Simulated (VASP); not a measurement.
# Sr3V2O8 (R-3m) in VASP: a series of runs

The runs below take Sr3V2O8 through single point, with PBE.

Everything below comes from runs of VASP 6.6.1. Logs are shortened: lines on timing, memory, paths and dates and some standing lists are left out, and cuts for length are marked.

### 1 The cell of the first run

It takes space group R-3m (No. 166, trigonal). The conventional cell has a = 5.689 Å, b = 5.689 Å, c = 20.180 Å, α = 90.00°, β = 90.00°, γ = 120.00°. Sr (site symmetry -3m) has 12 O at 2.63 to 3.29 Å and 6 V at 3.60 Å within 3.6 Å. Sr (site symmetry 3m) has 10 O at 2.42 to 2.91 Å within 3.2 Å. Within 2.3 Å of V (site symmetry 3m) lie 4 O at 1.70 to 1.73 Å. Within 2.3 Å of O (site symmetry 3m) lie 1 V at 1.70 Å. O (site symmetry m) has 1 V at 1.73 Å within 2.3 Å.

### 2 Single point, PBE

INCAR

```
SYSTEM = Sr3V2O8
ALGO = Fast
EDIFF = 1E-6
ENCUT = 520
GGA = PE
ISIF = 2
ISMEAR = 0
LASPH = .TRUE.
LCHARG = .FALSE.
LREAL = .FALSE.
LWAVE = .FALSE.
NBANDS = 64
NELM = 100
PREC = Accurate
SIGMA = 0.02
```

KPOINTS

```
k-points
0
G
  6 6 6
  0 0 0
```

POSCAR

```
Sr3V2O8
1.0
    2.8446223649      1.6423434881      6.7266784611
   -2.8446223649      1.6423434881      6.7266784611
    0.0000000000     -3.2846869762      6.7266784611
Sr V O
3 2 8
Direct
    0.0000000000      0.0000000000      0.0000000000
    0.7982281008      0.7982281008      0.7982281008
    0.2017718992      0.2017718992      0.2017718992
    0.5940523644      0.5940523644      0.5940523644
    0.4059476356      0.4059476356      0.4059476356
    0.6783234703      0.6783234703      0.6783234703
    0.3216765297      0.3216765297      0.3216765297
    0.7309189163      0.2349046191      0.7309189163
    0.7309189163      0.7309189163      0.2349046191
    0.2349046191      0.7309189163      0.7309189163
    0.2690810837      0.7650953809      0.2690810837
    0.7650953809      0.2690810837      0.2690810837
    0.2690810837      0.2690810837      0.7650953809
```

Potentials or basis: VASP PAW PBE potentials, release 64 (Sr_sv, V_sv, O).

The run is started by

```
$ cat potpaw_PBE.64/Sr_sv/POTCAR potpaw_PBE.64/V_sv/POTCAR potpaw_PBE.64/O/POTCAR > POTCAR
$ mpirun -np 1 vasp_std > vasp.out
```

OUTCAR:

```text
SYSTEM = Sr3V2O8
   EDIFF = 1E-6
   ENCUT = 520
   GGA = PE
   ISIF = 2
   ISMEAR = 0
   LASPH = .TRUE.
   LREAL = .FALSE.
   NELM = 100
   PREC = Accurate

 ion  position               nearest neighbor table
   1  0.000  0.000  0.000-   9 2.63  13 2.63  10 2.63  11 2.63  12 2.63   8 2.63   6 3.29   7 3.29
                             6 3.29   6 3.29   7 3.29   7 3.29   5 3.60   4 3.60   5 3.60   4 3.60
   2  0.798  0.798  0.798-   6 2.42   9 2.62   8 2.62  10 2.62  12 2.91  11 2.91  11 2.91  12 2.91
                            13 2.91  13 2.91   5 3.49   5 3.49   5 3.49   3 3.58   3 3.58   3 3.58
   3  0.202  0.202  0.202-   7 2.42  13 2.62  12 2.62  11 2.62   8 2.91  10 2.91   8 2.91  10 2.91
                             9 2.91   9 2.91   4 3.49   4 3.49   4 3.49   2 3.58   2 3.58   2 3.58
   4  0.594  0.594  0.594-   6 1.70   9 1.73   8 1.73  10 1.73   3 3.49   3 3.49   3 3.49   1 3.60
                             1 3.60   1 3.60
   5  0.406  0.406  0.406-   7 1.70  13 1.73  12 1.73  11 1.73   2 3.49   2 3.49   2 3.49   1 3.60
                             1 3.60   1 3.60
   6  0.678  0.678  0.678-   4 1.70   2 2.42   1 3.29   1 3.29   1 3.29
   7  0.322  0.322  0.322-   5 1.70   3 2.42   1 3.29   1 3.29   1 3.29
   8  0.731  0.235  0.731-   4 1.73   2 2.62   1 2.63   3 2.91   3 2.91
   9  0.731  0.731  0.235-   4 1.73   2 2.62   1 2.63   3 2.91   3 2.91
  10  0.235  0.731  0.731-   4 1.73   2 2.62   1 2.63   3 2.91   3 2.91
  11  0.269  0.765  0.269-   5 1.73   3 2.62   1 2.63   2 2.91   2 2.91
  12  0.765  0.269  0.269-   5 1.73   3 2.62   1 2.63   2 2.91   2 2.91
  13  0.269  0.269  0.765-   5 1.73   3 2.62   1 2.63   2 2.91   2 2.91

  LATTYP: Found a trigonal (rhomboedric) cell.
 ALAT       =     7.4858113555
 COS(alpha) =     0.7111971472

  Lattice vectors:

 A1 = (   2.8446223649,   1.6423434881,   6.7266784611)
 A2 = (  -2.8446223649,   1.6423434881,   6.7266784611)
 A3 = (   0.0000000000,  -3.2846869762,   6.7266784611)

Analysis of symmetry for initial positions (statically):
=====================================================================
 Subroutine PRICEL returns:
 Original cell was already a primitive cell.

 Routine SETGRP: Setting up the symmetry group for a
 trigonal (rhombohedral) supercell.

 Subroutine GETGRP returns: Found 12 space group operations
 (whereof 12 operations were pure point group operations)
 out of a pool of 12 trial point group operations.

The static configuration has the point symmetry D_3d.

Analysis of symmetry for dynamics (positions and initial velocities):
=====================================================================
 Subroutine PRICEL returns:
 Original cell was already a primitive cell.

 Routine SETGRP: Setting up the symmetry group for a
 trigonal (rhombohedral) supercell.

 Subroutine GETGRP returns: Found 12 space group operations
 (whereof 12 operations were pure point group operations)
 out of a pool of 12 trial point group operations.

The dynamic configuration has the point symmetry D_3d.

 Subroutine INISYM returns: Found 12 space group operations
 (whereof 12 operations are pure point group operations),
 and found     1 'primitive' translations

----------------------------------------------------------------------------------------

                                     Primitive cell

  volume of cell :     188.5561

  direct lattice vectors                    reciprocal lattice vectors
     2.844622365  1.642343488  6.726678461     0.175770256  0.101481004  0.049553927
    -2.844622365  1.642343488  6.726678461    -0.175770256  0.101481004  0.049553927
     0.000000000 -3.284686976  6.726678461     0.000000000 -0.202962009  0.049553927

  length of vectors
     7.485811356  7.485811356  7.485811356     0.208923835  0.208923835  0.208923835

  position of ions in fractional coordinates (direct lattice)
     0.000000000  0.000000000  0.000000000
     0.798228101  0.798228101  0.798228101
     0.201771899  0.201771899  0.201771899
     0.594052364  0.594052364  0.594052364
     0.405947636  0.405947636  0.405947636
     0.678323470  0.678323470  0.678323470
     0.321676530  0.321676530  0.321676530
     0.730918916  0.234904619  0.730918916
     0.730918916  0.730918916  0.234904619
     0.234904619  0.730918916  0.730918916
     0.269081084  0.765095381  0.269081084
     0.765095381  0.269081084  0.269081084
     0.269081084  0.269081084  0.765095381

  ion indices of the primitive-cell ions
   primitive index   ion index
                 1           1
                 2           2
                 3           3
                 4           4
                 5           5
                 6           6
                 7           7
                 8           8
                 9           9
                10          10
                11          11
                12          12
                13          13

----------------------------------------------------------------------------------------

 KPOINTS: k-points

Automatic generation of k-mesh.
 Grid dimensions read from file:
 generate k-points for:    6    6    6

 Generating k-lattice:

  Cartesian coordinates                     Fractional coordinates (reciprocal lattice)
     0.029295043  0.016913501  0.008258988     0.166666667  0.000000000  0.000000000
    -0.029295043  0.016913501  0.008258988     0.000000000  0.166666667  0.000000000
     0.000000000 -0.033827001  0.008258988     0.000000000  0.000000000  0.166666667

  Length of vectors
     0.034820639  0.034820639  0.034820639

  Shift w.r.t. Gamma in fractional coordinates (k-lattice)
     0.000000000  0.000000000  0.000000000

 Subroutine IBZKPT returns following result:
 ===========================================

 Found     32 irreducible k-points:

 Following reciprocal coordinates:
            Coordinates               Weight
  0.000000  0.000000  0.000000      1.000000
  0.166667 -0.000000  0.000000      6.000000
  0.333333 -0.000000  0.000000      6.000000
  0.500000  0.000000  0.000000      3.000000
  0.166667  0.166667  0.000000      6.000000
  0.333333  0.166667  0.000000     12.000000
[... 16 lines left out ...]
  0.500000  0.500000  0.166667      6.000000
 -0.333333  0.500000  0.166667     12.000000
 [... further k-points ...]
   k-points           NKPTS =     32   k-points in BZ     NKDIM =     32   number of bands    NBANDS=     64
   number of dos      NEDOS =    301   number of ions     NIONS =     13
   total plane-waves  NPLWV = 175616
   dimension x,y,z NGX =    56 NGY =   56 NGZ =   56
   dimension x,y,z NGXF=   112 NGYF=  112 NGZF=  112
   ions per type =               3   2   8
   NGX,Y,Z   is equivalent  to a cutoff of  12.44, 12.44, 12.44 a.u.
   NGXF,Y,Z  is equivalent  to a cutoff of  24.87, 24.87, 24.87 a.u.
 SYSTEM =  Sr3V2O8
   PREC   = accura    normal or accurate (medium, high low for compatibility)
   ISTART =      0    job   : 0-new  1-cont  2-samecut
   ICHARG =      2    charge: 1-file 2-atom 10-const
   ISPIN  =      1    spin polarized calculation?
   LNONCOLLINEAR =      F non collinear calculations
   LSORBIT =      F    spin-orbit coupling
   LASPH  =      T    aspherical Exc in radial PAW
   ENCUT  =  520.0 eV  38.22 Ry    6.18 a.u.  13.92 13.92 13.92*2*pi/ulx,y,z
   NELM   =    100;   NELMIN=  2; NELMDL= -5     # of ELM steps
   EDIFF  = 0.1E-05   stopping-criterion for ELM
   LREAL  =      F    real-space projection
   EDIFFG = 0.1E-04   stopping-criterion for IOM
   NSW    =      0    number of steps for IOM
   IBRION =     -1    ionic relax: 0-MD 1-quasi-New 2-CG
   NFREE  =      0    steps in history (QN), initial steepest desc. (CG)
   ISIF   =      2    stress and relaxation
   ISYM   =      2    0-nonsym 1-usesym 2-fastsym
   POTIM  = 0.5000    time-step for ionic-motion
   TEBEG  =    0.0;   TEEND  =   0.0 temperature during run
   PSTRESS=    0.0 pullay stress
   NELECT =     104.0000    total number of electrons
   NUPDOWN=      -1.0000    fix difference up-down
   EMIN   =  10.00;   EMAX   =-10.00  energy-range for DOS
   EFERMI =   0.00;   METHOD = LEGACY
   ISMEAR =     0;   SIGMA  =   0.02  broadening in eV -4-tet -1-fermi 0-gaus
   EFERMI_NEDOS =   21; number of points for ismear=-14 and -15
   IALGO  =     68    algorithm
   IMIX   =      4    mixing-type and parameters
     AMIX     =   0.40;   BMIX     =  1.00
     AMIX_MAG =   1.60;   BMIX_MAG =  1.00
  volume/ion in A,a.u.               =      14.50        97.88
  Fermi-wavevector in a.u.,A,eV,Ry     =   1.342577  2.537102 24.524667  1.802512
  Thomas-Fermi vector in A             =   2.470720
   LORBIT       =      0    0 simple, 1 ext, 2 COOP (PROOUT), +10 PAW based schemes
   GGA     = PE    functional components
   LHFCALC =     F    Hartree Fock is set to
   AEXX    =    0.0000 exact exchange contribution
   IVDW    =     0    specifies the selected vdW correction
   LEPSILON=     F    determine dielectric tensor
   LRPA    =     F    only Hartree local field effects (RPA)
 non-spin polarized calculation
 RMM-DIIS sequential band-by-band and
 Gauss-broadening in eV      SIGMA  =   0.02
  energy-cutoff  :      520.00
  volume of cell :      188.56
 maximum number of plane-waves:      5113
   NGX = 27   NGY = 27   NGZ = 27

 number of electron     104.0000002 magnetization

 Free energy of the ion-electron system (eV)
  ---------------------------------------------------
  ext. energy  EPLUGINS =         0.00000000
  ---------------------------------------------------
  free energy    TOTEN  =       -99.97413641 eV

  energy without entropy =      -99.97413641  energy(sigma->0) =      -99.97413641

 E-fermi :   1.6118     XC(G=0): -10.0792

 val. band max:        1.5051295638   @ k =   0.5000   0.5000   0.5000
 cond. band min:       5.0886958662   @ k =   0.5000   0.0000   0.0000
 fundamental gap:      3.5835663025
 Fermi energy:         1.6118044450

 k-point     1 :       0.0000    0.0000    0.0000
  band No.  band energies     occupation
      1     -61.8341      2.00000
      2     -61.8338      2.00000
      3     -35.8016      2.00000
      4     -35.8016      2.00000
      5     -35.8013      2.00000
      6     -35.8013      2.00000
[... 56 lines left out ...]
     63       9.2694      0.00000
     64       9.3722      0.00000

 k-point     2 :       0.1667   -0.0000    0.0000
  band No.  band energies     occupation
      1     -61.8340      2.00000
      2     -61.8338      2.00000
      3     -35.8018      2.00000
      4     -35.8016      2.00000
      5     -35.8013      2.00000
      6     -35.8012      2.00000
[... 56 lines left out ...]
     63       8.6424      0.00000
     64       9.1612      0.00000

 k-point     3 :       0.3333   -0.0000    0.0000
  band No.  band energies     occupation
      1     -61.8340      2.00000
      2     -61.8338      2.00000
      3     -35.8021      2.00000
      4     -35.8015      2.00000
      5     -35.8014      2.00000
      6     -35.8012      2.00000
[... 1396 lines left out ...]
     63       8.9944      0.00000
     64       9.2665      0.00000

 k-point    24 :      -0.3333    0.5000    0.1667
  band No.  band energies     occupation
      1     -61.8340      2.00000
      2     -61.8338      2.00000
      3     -35.8021      2.00000
      4     -35.8020      2.00000
      5     -35.8013      2.00000
      6     -35.8009      2.00000
[... 56 lines left out ...]
     63       8.9283      0.00000
     64       9.1359      0.00000

 [... further k-points ...]

------------------------ aborting loop because EDIFF is reached ----------------------------------------

  FORCE on cell =-STRESS in cart. coord.  units (eV):
  Direction    XX          YY          ZZ          XY          YZ          ZX
  --------------------------------------------------------------------------------------
  -------------------------------------------------------------------------------------
  Total        0.7327117      0.7327117      1.1115963      0.0000000      0.0000000      0.0000000
  in kB        6.2259148      6.2259148      9.4453306      0.0000000      0.0000000      0.0000000
  external PRESSURE =       7.2990534 kB  Pullay stress =       0.0000000 kB

 VOLUME and BASIS-vectors are now :
 -----------------------------------------------------------------------------
  energy-cutoff  :      520.00
  volume of cell :      188.56
      direct lattice vectors                 reciprocal lattice vectors
     2.844622365  1.642343488  6.726678461     0.175770256  0.101481004  0.049553927
    -2.844622365  1.642343488  6.726678461    -0.175770256  0.101481004  0.049553927
     0.000000000 -3.284686976  6.726678461     0.000000000 -0.202962009  0.049553927

 POSITION                                       TOTAL-FORCE (eV/Angst)
 -----------------------------------------------------------------------------------
      0.00000      0.00000      0.00000         0.000000      0.000000      0.000000
      0.00000      0.00000     16.10827         0.000000      0.000000      0.014988
      0.00000      0.00000      4.07176         0.000000      0.000000     -0.014988
      0.00000      0.00000     11.98800         0.000000      0.000000     -0.027048
      0.00000      0.00000      8.19204         0.000000      0.000000      0.027048
      0.00000      0.00000     13.68859         0.000000      0.000000      0.125465
      0.00000      0.00000      6.49144         0.000000      0.000000     -0.125465
      1.41097     -0.81463     11.41344         0.095225     -0.054978     -0.047953
      0.00000      1.62925     11.41344         0.000000      0.109956     -0.047953
     -1.41097     -0.81463     11.41344        -0.095225     -0.054978     -0.047953
     -1.41097      0.81463      8.76659        -0.095225      0.054978      0.047953
      1.41097      0.81463      8.76659         0.095225      0.054978      0.047953
      0.00000     -1.62925      8.76659         0.000000     -0.109956      0.047953
 -----------------------------------------------------------------------------------
    total drift:                               -0.000000      0.000000     -0.000000

  FREE ENERGIE OF THE ION-ELECTRON SYSTEM (eV)
  ---------------------------------------------------
  free  energy   TOTEN  =       -99.9741364118 eV

  energy  without entropy=      -99.9741364118  energy(sigma->0) =      -99.97413641
```

Wall time 22 min (1 thread of Intel Xeon Platinum 8488C (Sapphire Rapids), shared host); peak memory 0.61 GiB.

What came out:

- Free energy: -99.9741 eV
- Pressure: 0.7 GPa
- Largest force: 0.125 eV/Å
- Band gap on the k mesh: 3.58 eV (least direct gap 3.75 eV)

Forces on the atoms (eV/Å):
```
Sr   0.000  0.000  0.000
Sr   0.000  0.000  0.015
Sr   0.000  0.000 -0.015
V    0.000  0.000 -0.027
V    0.000  0.000  0.027
O    0.000  0.000  0.125
O    0.000  0.000 -0.125
O    0.095 -0.055 -0.048
O    0.000  0.110 -0.048
O   -0.095 -0.055 -0.048
O   -0.095  0.055  0.048
O    0.095  0.055  0.048
O    0.000 -0.110  0.048
```

Levels at points of the mesh, in eV from the valence-band top:
```tsv
k point	band 50	band 51	band 52	band 53	band 54	band 55
(0.00, 0.00, 0.00)	-0.33	-0.27	-0.02	3.86	3.86	3.87
(0.50, 0.00, 0.00)	-0.37	-0.31	-0.20	3.58	4.02	4.07
(0.50, 0.50, 0.00)	-0.41	-0.23	-0.07	3.84	3.86	4.00
(0.50, 0.50, 0.50)	-0.03	0.00	0.00	3.81	3.81	3.91
```

A k mesh can miss the band edges. A hybrid or GW would open this gap; PBE tends to underestimate it.

### 3 Single point, PBE

INCAR

```
  ALGO = Fast
  EDIFF = 1E-7
  ENCUT = 520
  GGA = PE
  ISIF = 2
  ISMEAR = 0
  LASPH = True
  LCHARG = False
  LREAL = False
  LWAVE = False
  NBANDS = 64
  NELM = 100
  PREC = Accurate
  SIGMA = 0.01
```

KPOINTS

```
k-points
0
Gamma
  6 6 6
```

POSCAR

```
Sr3V2O8
1.0
    2.8443297834      1.6421745661      6.7273349875
   -2.8443297834      1.6421745661      6.7273349875
    0.0000000000     -3.2843491322      6.7273349875
Sr V O
3 2 8
Direct
    0.0000000000      0.0000000000      0.0000000000
    0.7982279273      0.7982279273      0.7982279273
    0.2017720727      0.2017720727      0.2017720727
    0.5940586981      0.5940586981      0.5940586981
    0.4059413019      0.4059413019      0.4059413019
    0.6783204612      0.6783204612      0.6783204612
    0.3216795388      0.3216795388      0.3216795388
    0.7309244312      0.2348868199      0.7309244312
    0.7309244312      0.7309244312      0.2348868199
    0.2348868199      0.7309244312      0.7309244312
    0.2690755688      0.7651131801      0.2690755688
    0.7651131801      0.2690755688      0.2690755688
    0.2690755688      0.2690755688      0.7651131801
```

Potentials or basis: VASP PAW PBE potentials, release 64 (Sr_sv, V_sv, O).

The run is started by

```
$ cat potpaw_PBE.64/Sr_sv/POTCAR potpaw_PBE.64/V_sv/POTCAR potpaw_PBE.64/O/POTCAR > POTCAR
$ mpirun -np 1 vasp_std > vasp.out
```

Run time: 23 min. Hardware: 1 thread of Intel Xeon Platinum 8488C (Sapphire Rapids), shared host; peak memory 0.61 GiB.

The run converged. Its results:

| Property | Result |
| --- | --- |
| Free energy | -99.9741 eV |
| Pressure | 0.7 GPa |
| Largest force | 0.127 eV/Å |
| Band gap on the k mesh | 3.58 eV (least direct gap 3.75 eV) |

Forces in eV/Å, atoms in the order of the input:
```
Sr   0.000  0.000  0.000
Sr   0.000  0.000  0.014
Sr   0.000  0.000 -0.014
V    0.000  0.000 -0.031
V    0.000  0.000  0.031
O    0.000  0.000  0.127
O    0.000  0.000 -0.127
O    0.094 -0.054 -0.047
O    0.000  0.109 -0.047
O   -0.094 -0.054 -0.047
O   -0.094  0.054  0.047
O    0.094  0.054  0.047
O    0.000 -0.109  0.047
```

Stress tensor (GPa, compression positive):
```
0.65 0.00 0.00
0.00 0.65 0.00
0.00 0.00 0.96
```

Levels at points of the mesh, in eV from the valence-band top:
```
           k point  band 50  band 51  band 52  band 53  band 54  band 55
(0.00, 0.00, 0.00)    -0.33    -0.27    -0.02     3.86     3.86     3.87
(0.50, 0.00, 0.00)    -0.37    -0.31    -0.20     3.58     4.02     4.07
(0.50, 0.50, 0.00)    -0.41    -0.23    -0.07     3.84     3.86     4.00
(0.50, 0.50, 0.50)    -0.03     0.00     0.00     3.81     3.81     3.91
```

A k mesh can miss the band edges.
